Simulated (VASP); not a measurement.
# Mn (Fm-3m) in VASP: single point with LDA

Aim: the single point of Mn with LDA.

All numbers are computed with VASP 6.6.1; they aren't measurements. Logs are shortened: lines on timing, memory, paths and dates and some standing lists are left out, and cuts for length are marked.

## 1. The cell of the first run

Symmetry: Fm-3m, No. 225, cubic system. Conventional cell: a = 3.475 Å, b = 3.475 Å, c = 3.475 Å, α = 90.00°, β = 90.00°, γ = 90.00°. Mn (site symmetry m-3m) has 12 Mn at 2.46 Å within 3.2 Å.

## 2. Single point, LDA (volume scaled by 1.04)

Input file INCAR:

```
SYSTEM = Mn
PREC = Accurate
ENCUT = 520
EDIFF = 1E-7
ISMEAR = -1
SIGMA = 0.1
LREAL = .False.
LASPH = .True.
NELM = 80
ALGO = Normal
ISIF = 2
LWAVE = .False.
LCHARG = .False.
GGA = CA
NBANDS = 12
```

Input file KPOINTS:

```
regular mesh
0
Gamma
  18 18 18
  0 0 0
```

Input file POSCAR:

```
Mn
1.0
    0.0000000000      1.7374964330      1.7374964330
    1.7374964330      0.0000000000      1.7374964330
    1.7374964330      1.7374964330      0.0000000000
Mn
1
Direct
    0.0000000000      0.0000000000      0.0000000000
```

Potentials or basis: VASP PAW LDA potentials, release 64 (Mn_pv).

Command:

```console
cat potpaw_LDA.64/Mn_pv/POTCAR > POTCAR
mpirun -np 1 vasp_std > vasp.out
```

OUTCAR:

```text
SYSTEM = Mn
   PREC = Accurate
   ENCUT = 520
   EDIFF = 1E-7
   ISMEAR = -1
   LREAL = .False.
   LASPH = .True.
   NELM = 80
   ISIF = 2
   GGA = CA

 ion  position               nearest neighbor table
   1  0.000  0.000  0.000-

  LATTYP: Found a face centered cubic cell.
 ALAT       =     3.4749928660

  Lattice vectors:

 A1 = (   0.0000000000,   1.7374964330,   1.7374964330)
 A2 = (   1.7374964330,   0.0000000000,   1.7374964330)
 A3 = (   1.7374964330,   1.7374964330,   0.0000000000)

Analysis of symmetry for initial positions (statically):
=====================================================================
 Subroutine PRICEL returns:
 Original cell was already a primitive cell.

 Routine SETGRP: Setting up the symmetry group for a
 face centered cubic supercell.

 Subroutine GETGRP returns: Found 48 space group operations
 (whereof 48 operations were pure point group operations)
 out of a pool of 48 trial point group operations.

The static configuration has the point symmetry O_h .

Analysis of symmetry for dynamics (positions and initial velocities):
=====================================================================
 Subroutine PRICEL returns:
 Original cell was already a primitive cell.

 Routine SETGRP: Setting up the symmetry group for a
 face centered cubic supercell.

 Subroutine GETGRP returns: Found 48 space group operations
 (whereof 48 operations were pure point group operations)
 out of a pool of 48 trial point group operations.

The dynamic configuration has the point symmetry O_h .

 Subroutine INISYM returns: Found 48 space group operations
 (whereof 48 operations are pure point group operations),
 and found     1 'primitive' translations

----------------------------------------------------------------------------------------

                                     Primitive cell

  volume of cell :      10.4906

  direct lattice vectors                    reciprocal lattice vectors
     0.000000000  1.737496433  1.737496433    -0.287770375  0.287770375  0.287770375
     1.737496433  0.000000000  1.737496433     0.287770375 -0.287770375  0.287770375
     1.737496433  1.737496433  0.000000000     0.287770375  0.287770375 -0.287770375

  length of vectors
     2.457191020  2.457191020  2.457191020     0.498432910  0.498432910  0.498432910

  position of ions in fractional coordinates (direct lattice)
     0.000000000  0.000000000  0.000000000
[... 81 lines left out ...]
   NFREE  =      0    steps in history (QN), initial steepest desc. (CG)
   ISIF   =      2    stress and relaxation
   ISYM   =      2    0-nonsym 1-usesym 2-fastsym
   POTIM  = 0.5000    time-step for ionic-motion
   TEBEG  =    0.0;   TEEND  =   0.0 temperature during run
   PSTRESS=    0.0 pullay stress
   NELECT =      13.0000    total number of electrons
   NUPDOWN=      -1.0000    fix difference up-down
   EMIN   =  10.00;   EMAX   =-10.00  energy-range for DOS
   EFERMI =   0.00;   METHOD = LEGACY
   ISMEAR =    -1;   SIGMA  =   0.10  broadening in eV -4-tet -1-fermi 0-gaus
   EFERMI_NEDOS =   21; number of points for ismear=-14 and -15
   IALGO  =     38    algorithm
   IMIX   =      4    mixing-type and parameters
     AMIX     =   0.40;   BMIX     =  1.00
     AMIX_MAG =   1.60;   BMIX_MAG =  1.00
  volume/ion in A,a.u.               =      10.49        70.79
  Fermi-wavevector in a.u.,A,eV,Ry     =   1.758418  3.322927 42.069657  3.092033
  Thomas-Fermi vector in A             =   2.827580
   LORBIT       =      0    0 simple, 1 ext, 2 COOP (PROOUT), +10 PAW based schemes
   GGA     = CA    functional components
   LHFCALC =     F    Hartree Fock is set to
   AEXX    =    0.0000 exact exchange contribution
   IVDW    =     0    specifies the selected vdW correction
   LEPSILON=     F    determine dielectric tensor
   LRPA    =     F    only Hartree local field effects (RPA)
 non-spin polarized calculation
  energy-cutoff  :      520.00
  volume of cell :       10.49
 maximum number of plane-waves:       295
   NGX =  9   NGY =  9   NGZ =  9

 number of electron      13.0000011 magnetization

 Free energy of the ion-electron system (eV)
  ---------------------------------------------------
  ext. energy  EPLUGINS =         0.00000000
  ---------------------------------------------------
  free energy    TOTEN  =       -10.12173278 eV

  energy without entropy =      -10.07284052  energy(sigma->0) =      -10.09728665

 E-fermi :  10.6359     XC(G=0): -14.5187

 val. band max:       10.6239007315   @ k =  -0.4444   0.2778   0.1111
 cond. band min:      10.6538937906   @ k =   0.3333   0.2222   0.0556
 fundamental gap:      0.0299930591
 Fermi energy:        10.6359239089

 k-point     1 :       0.0000    0.0000    0.0000
  band No.  band energies     occupation
      1     -36.5518      2.00000
      2     -36.5518      2.00000
      3     -36.5518      2.00000
      4       2.3031      2.00000
      5       9.4574      1.99998
      6       9.4574      1.99998
      7       9.4574      1.99998
      8      11.1826      0.00841
      9      11.1826      0.00841
     10      32.2661      0.00000
     11      38.1531      0.00000
     12      38.1531      0.00000
[... 331 lines left out ...]
 k-point    24 :      -0.2222    0.0556    0.0000
  band No.  band energies     occupation
      1     -36.9606      2.00000
      2     -36.6315      2.00000
      3     -36.5952      2.00000
      4       4.5803      2.00000
      5       8.7902      2.00000
      6       9.7376      1.99975
      7       9.8258      1.99939
      8      11.0350      0.03629
      9      11.5756      0.00017
     10      27.8987      0.00000
     11      32.6844      0.00000
     12      37.0260      0.00000

 [... further k-points ...]

------------------------ aborting loop because EDIFF is reached ----------------------------------------

  FORCE on cell =-STRESS in cart. coord.  units (eV):
  Direction    XX          YY          ZZ          XY          YZ          ZX
  --------------------------------------------------------------------------------------
  -------------------------------------------------------------------------------------
  Total       -0.7492885     -0.7492885     -0.7492885     -0.0000000     -0.0000000      0.0000000
  in kB     -114.4347385   -114.4347385   -114.4347385     -0.0000000     -0.0000000      0.0000000
  external PRESSURE =    -114.4347385 kB  Pullay stress =       0.0000000 kB

 VOLUME and BASIS-vectors are now :
 -----------------------------------------------------------------------------
  energy-cutoff  :      520.00
  volume of cell :       10.49
      direct lattice vectors                 reciprocal lattice vectors
     0.000000000  1.737496433  1.737496433    -0.287770375  0.287770375  0.287770375
     1.737496433  0.000000000  1.737496433     0.287770375 -0.287770375  0.287770375
     1.737496433  1.737496433  0.000000000     0.287770375  0.287770375 -0.287770375

 POSITION                                       TOTAL-FORCE (eV/Angst)
 -----------------------------------------------------------------------------------
      0.00000      0.00000      0.00000        -0.000000     -0.000000      0.000000
 -----------------------------------------------------------------------------------
    total drift:                                0.000000     -0.000000      0.000000

  FREE ENERGIE OF THE ION-ELECTRON SYSTEM (eV)
  ---------------------------------------------------
  free  energy   TOTEN  =       -10.1217327770 eV

  energy  without entropy=      -10.0728405182  energy(sigma->0) =      -10.09728665
```

stdout:

```text
POSCAR found type information on POSCAR Mn
 POSCAR found :  1 types and       1 ions
 scaLAPACK will be used
 LDA part: xc-table for (Slater(with rela. corr.)+CA(PZ))
 , standard interpolation
 POSCAR, INCAR and KPOINTS ok, starting setup
 FFT: planning ... GRIDC
 FFT: planning ... GRID_SOFT
 FFT: planning ... GRID
 WAVECAR not read
 entering main loop
```

Wall time 28 s (1 thread of AMD EPYC 7R43 (Zen 3), shared host); peak memory 0.09 GiB.

Results:

```
Free energy : -10.1217 eV
Pressure    : -11.4 GPa
```

Levels at points of the mesh, in eV from the Fermi level:
| k point | band 4 | band 5 | band 6 | band 7 | band 8 | band 9 | band 10 | band 11 |
| --- | --- | --- | --- | --- | --- | --- | --- | --- |
| (0.00, 0.00, 0.00) | -8.33 | -1.18 | -1.18 | -1.18 | 0.55 | 0.55 | 21.63 | 27.52 |
| (0.50, 0.00, 0.00) | -4.64 | -1.32 | -1.32 | 0.62 | 1.79 | 1.79 | 9.35 | 20.47 |
| (0.50, 0.50, 0.00) | -4.88 | -4.04 | 1.73 | 2.13 | 2.13 | 3.69 | 12.64 | 16.15 |

Caveat: the run has no spin polarisation.
